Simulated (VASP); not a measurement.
# KI (Fm-3m) in VASP: relaxation of cell and atoms with LDA

Aim: the relaxation of cell and atoms of KI with LDA.

Program: VASP 6.6.1. These are calculated values, not measurements. Logs are shortened: lines on timing, memory, paths and dates and some standing lists are left out, and cuts for length are marked.

### Step 1. The cell of the first run

Symmetry: Fm-3m, No. 225, cubic system. Conventional cell: a = 6.823 Å, b = 6.823 Å, c = 6.823 Å, α = 90.00°, β = 90.00°, γ = 90.00°. Within 4.5 Å of K (site symmetry m-3m) lie 6 I at 3.41 Å. I (site symmetry m-3m) has 6 K at 3.41 Å within 4.5 Å.

### Step 2. Relaxation of cell and atoms, LDA

Contents of INCAR:

```
ALGO = Normal ; EDIFF = 1E-7
EDIFFG = -0.005 ; ENCUT = 500
GGA = CA ; GGA_COMPAT = False
IBRION = 2 ; ISIF = 3
ISMEAR = 0 ; LASPH = True
LCHARG = False ; LREAL = False
LWAVE = False ; NELM = 120
NELMIN = 4 ; NSW = 100
PREC = Accurate ; SIGMA = 0.02
```

Contents of KPOINTS:

```
k-points
0
Gamma
  6 6 6
```

Contents of POSCAR:

```
KI
1.0
    0.0000000000      3.4114963119      3.4114963119
    3.4114963119      0.0000000000      3.4114963119
    3.4114963119      3.4114963119      0.0000000000
K I
1 1
Direct
    0.0000000000      0.0000000000      0.0000000000
    0.5000000000      0.5000000000      0.5000000000
```

Potentials or basis: VASP PAW LDA potentials, release 64 (K_sv, I).

On the command line:

```bash
$ cat potpaw_LDA.64/K_sv/POTCAR potpaw_LDA.64/I/POTCAR > POTCAR
$ mpirun -np 1 vasp_std > vasp.out
```

OUTCAR:

```text
EDIFF = 1E-7
   EDIFFG = -0.005
   ENCUT = 500
   GGA = CA
   IBRION = 2
   ISIF = 3
   ISMEAR = 0
   LASPH = True
   LREAL = False
   NELM = 120
   NELMIN = 4
   NSW = 100
   PREC = Accurate

 ion  position               nearest neighbor table
   1  0.000  0.000  0.000-   2 3.41   2 3.41   2 3.41   2 3.41   2 3.41   2 3.41
   2  0.500  0.500  0.500-   1 3.41   1 3.41   1 3.41   1 3.41   1 3.41   1 3.41

  LATTYP: Found a face centered cubic cell.
 ALAT       =     6.8229926238

  Lattice vectors:

 A1 = (   0.0000000000,   3.4114963119,   3.4114963119)
 A2 = (   3.4114963119,   0.0000000000,   3.4114963119)
 A3 = (   3.4114963119,   3.4114963119,   0.0000000000)

Analysis of symmetry for initial positions (statically):
=====================================================================
 Subroutine PRICEL returns:
 Original cell was already a primitive cell.

 Routine SETGRP: Setting up the symmetry group for a
 face centered cubic supercell.

 Subroutine GETGRP returns: Found 48 space group operations
 (whereof 48 operations were pure point group operations)
 out of a pool of 48 trial point group operations.

The static configuration has the point symmetry O_h .

Analysis of symmetry for dynamics (positions and initial velocities):
=====================================================================
 Subroutine PRICEL returns:
 Original cell was already a primitive cell.

 Routine SETGRP: Setting up the symmetry group for a
 face centered cubic supercell.

 Subroutine GETGRP returns: Found 48 space group operations
 (whereof 48 operations were pure point group operations)
 out of a pool of 48 trial point group operations.

The dynamic configuration has the point symmetry O_h .

 Subroutine INISYM returns: Found 48 space group operations
 (whereof 48 operations are pure point group operations),
 and found     1 'primitive' translations

----------------------------------------------------------------------------------------

                                     Primitive cell

  volume of cell :      79.4081

  direct lattice vectors                    reciprocal lattice vectors
     0.000000000  3.411496312  3.411496312    -0.146563254  0.146563254  0.146563254
     3.411496312  0.000000000  3.411496312     0.146563254 -0.146563254  0.146563254
     3.411496312  3.411496312  0.000000000     0.146563254  0.146563254 -0.146563254

  length of vectors
     4.824584352  4.824584352  4.824584352     0.253855002  0.253855002  0.253855002

  position of ions in fractional coordinates (direct lattice)
     0.000000000  0.000000000  0.000000000
     0.500000000  0.500000000  0.500000000

  ion indices of the primitive-cell ions
   primitive index   ion index
                 1           1
                 2           2

----------------------------------------------------------------------------------------

 KPOINTS: k-points

Automatic generation of k-mesh.
 Grid dimensions read from file:
 generate k-points for:    6    6    6

 Generating k-lattice:

  Cartesian coordinates                     Fractional coordinates (reciprocal lattice)
    -0.024427209  0.024427209  0.024427209     0.166666667  0.000000000  0.000000000
     0.024427209 -0.024427209  0.024427209     0.000000000  0.166666667  0.000000000
     0.024427209  0.024427209 -0.024427209     0.000000000  0.000000000  0.166666667

  Length of vectors
     0.042309167  0.042309167  0.042309167

  Shift w.r.t. Gamma in fractional coordinates (k-lattice)
     0.000000000  0.000000000  0.000000000

 Subroutine IBZKPT returns following result:
 ===========================================
[... 49 lines left out ...]
   PSTRESS=    0.0 pullay stress
   NELECT =      16.0000    total number of electrons
   NUPDOWN=      -1.0000    fix difference up-down
   EMIN   =  10.00;   EMAX   =-10.00  energy-range for DOS
   EFERMI =   0.00;   METHOD = LEGACY
   ISMEAR =     0;   SIGMA  =   0.02  broadening in eV -4-tet -1-fermi 0-gaus
   EFERMI_NEDOS =   21; number of points for ismear=-14 and -15
   IALGO  =     38    algorithm
   IMIX   =      4    mixing-type and parameters
     AMIX     =   0.40;   BMIX     =  1.00
     AMIX_MAG =   1.60;   BMIX_MAG =  1.00
  volume/ion in A,a.u.               =      39.70       267.94
  Fermi-wavevector in a.u.,A,eV,Ry     =   0.959754  1.813672 12.532703  0.921128
  Thomas-Fermi vector in A             =   2.088978
   LORBIT       =      0    0 simple, 1 ext, 2 COOP (PROOUT), +10 PAW based schemes
   GGA     = CA    functional components
   LHFCALC =     F    Hartree Fock is set to
   AEXX    =    0.0000 exact exchange contribution
   IVDW    =     0    specifies the selected vdW correction
   LEPSILON=     F    determine dielectric tensor
   LRPA    =     F    only Hartree local field effects (RPA)
 conjugate gradient relaxation of ions
 non-spin polarized calculation
 Gauss-broadening in eV      SIGMA  =   0.02
  energy-cutoff  :      500.00
  volume of cell :       79.41
 maximum number of plane-waves:      2044
   NGX = 17   NGY = 17   NGZ = 17

--------------------------------------- Ionic step        1  -------------------------------------------

 number of electron      16.0000002 magnetization

 Free energy of the ion-electron system (eV)
  ---------------------------------------------------
  ext. energy  EPLUGINS =         0.00000000
  ---------------------------------------------------
  free energy    TOTEN  =        -6.16610631 eV

  energy without entropy =       -6.16610631  energy(sigma->0) =       -6.16610631

------------------------ aborting loop because EDIFF is reached ----------------------------------------

  FORCE on cell =-STRESS in cart. coord.  units (eV):
  Direction    XX          YY          ZZ          XY          YZ          ZX
  --------------------------------------------------------------------------------------
  -------------------------------------------------------------------------------------
  Total        0.0124674      0.0124674      0.0124674      0.0000000      0.0000000      0.0000000
  in kB        0.2515484      0.2515484      0.2515484      0.0000000      0.0000000      0.0000000
  external PRESSURE =       0.2515484 kB  Pullay stress =       0.0000000 kB

 VOLUME and BASIS-vectors are now :
 -----------------------------------------------------------------------------
  energy-cutoff  :      500.00
  volume of cell :       79.41
      direct lattice vectors                 reciprocal lattice vectors
     0.000000000  3.411496312  3.411496312    -0.146563254  0.146563254  0.146563254
     3.411496312  0.000000000  3.411496312     0.146563254 -0.146563254  0.146563254
     3.411496312  3.411496312  0.000000000     0.146563254  0.146563254 -0.146563254

 POSITION                                       TOTAL-FORCE (eV/Angst)
 -----------------------------------------------------------------------------------
      0.00000      0.00000      0.00000         0.000000      0.000000     -0.000000
      3.41150      3.41150      3.41150         0.000000      0.000000      0.000000
 -----------------------------------------------------------------------------------
    total drift:                                0.000000      0.000000      0.000000

  FREE ENERGIE OF THE ION-ELECTRON SYSTEM (eV)
  ---------------------------------------------------
  free  energy   TOTEN  =        -6.1661063120 eV

  energy  without entropy=       -6.1661063120  energy(sigma->0) =       -6.16610631

--------------------------------------- Ionic step        2  -------------------------------------------

 number of electron      16.0000002 magnetization

 Free energy of the ion-electron system (eV)
  ---------------------------------------------------
  ext. energy  EPLUGINS =         0.00000000
  ---------------------------------------------------
  free energy    TOTEN  =        -6.16611402 eV

  energy without entropy =       -6.16611402  energy(sigma->0) =       -6.16611402

 E-fermi :   0.1339     XC(G=0):  -8.0347

 val. band max:       -0.0377047778   @ k =   0.0000   0.0000   0.0000
 cond. band min:       3.8325075168   @ k =   0.0000   0.0000   0.0000
 fundamental gap:      3.8702122946
 Fermi energy:         0.1339396011

 k-point     1 :       0.0000    0.0000    0.0000
  band No.  band energies     occupation
      1     -28.0214      2.00000
      2     -11.7629      2.00000
      3     -11.7629      2.00000
      4     -11.7629      2.00000
      5     -10.7822      2.00000
      6      -0.0377      2.00000
      7      -0.0377      2.00000
      8      -0.0377      2.00000
      9       3.8325      0.00000
     10       6.1798      0.00000
     11       6.1798      0.00000
     12       6.1798      0.00000
[... 211 lines left out ...]
 k-point    16 :      -0.3333    0.5000    0.1667
  band No.  band energies     occupation
      1     -28.0158      2.00000
      2     -11.8561      2.00000
      3     -11.8298      2.00000
      4     -11.8061      2.00000
      5     -10.4905      2.00000
      6      -1.0997      2.00000
      7      -0.7293      2.00000
      8      -0.7293      2.00000
      9       5.3081      0.00000
     10       6.3720      0.00000
     11       7.3060      0.00000
     12       8.4072      0.00000

------------------------ aborting loop because EDIFF is reached ----------------------------------------

  FORCE on cell =-STRESS in cart. coord.  units (eV):
  Direction    XX          YY          ZZ          XY          YZ          ZX
  --------------------------------------------------------------------------------------
  -------------------------------------------------------------------------------------
  Total        0.0044700      0.0044700      0.0044700      0.0000000      0.0000000      0.0000000
  in kB        0.0901068      0.0901068      0.0901068      0.0000000      0.0000000      0.0000000
  external PRESSURE =       0.0901068 kB  Pullay stress =       0.0000000 kB

 VOLUME and BASIS-vectors are now :
 -----------------------------------------------------------------------------
  energy-cutoff  :      500.00
  volume of cell :       79.48
      direct lattice vectors                 reciprocal lattice vectors
    -0.000000000  3.412522252  3.412522252    -0.146519191  0.146519191  0.146519191
     3.412522252  0.000000000  3.412522252     0.146519191 -0.146519191  0.146519191
     3.412522252  3.412522252  0.000000000     0.146519191  0.146519191 -0.146519191

 POSITION                                       TOTAL-FORCE (eV/Angst)
 -----------------------------------------------------------------------------------
      3.41252      3.41252      6.82504        -0.000000     -0.000000     -0.000000
      3.41252      3.41252      3.41252         0.000000      0.000000      0.000000
 -----------------------------------------------------------------------------------
    total drift:                                0.000000      0.000000      0.000000

  FREE ENERGIE OF THE ION-ELECTRON SYSTEM (eV)
  ---------------------------------------------------
  free  energy   TOTEN  =        -6.1661140243 eV

  energy  without entropy=       -6.1661140243  energy(sigma->0) =       -6.16611402

 reached required accuracy - stopping structural energy minimisation
```

Run time: 24 s. Hardware: 1 thread of Intel Xeon 8481C, shared host; peak memory 0.18 GiB.

What came out:

```yaml
Free_energy: -6.1661 eV
Relaxed_volume: 39.74 Å³/atom
Relaxed_cell: a = 4.826 Å, b = 4.826 Å, c = 4.826 Å, α = 60.00°, β = 60.00°, γ = 60.00°
Space_group_after_relaxing_to_0.1_Å: Fm-3m (No. 225)
Energy_gained_by_relaxing: 0.0 meV/atom
Ionic_steps: 2
Pressure_after_relaxing: 0.0 GPa
Band_gap_on_the_k_mesh: 3.87 eV
```

Final structure:
```yaml
crystal:
  lattice:
    - [0.00000, 3.41252, 3.41252]
    - [3.41252, 0.00000, 3.41252]
    - [3.41252, 3.41252, 0.00000]
  atoms:
    - { symbol: K, position: [0.00000, 0.00000, 0.00000] }
    - { symbol: I, position: [0.50000, 0.50000, 0.50000] }
```

Caveat: spin-orbit coupling is left out, which moves the levels of the heavy elements. Expect the measured gap to be larger: semilocal functionals such as LDA lack the derivative discontinuity.
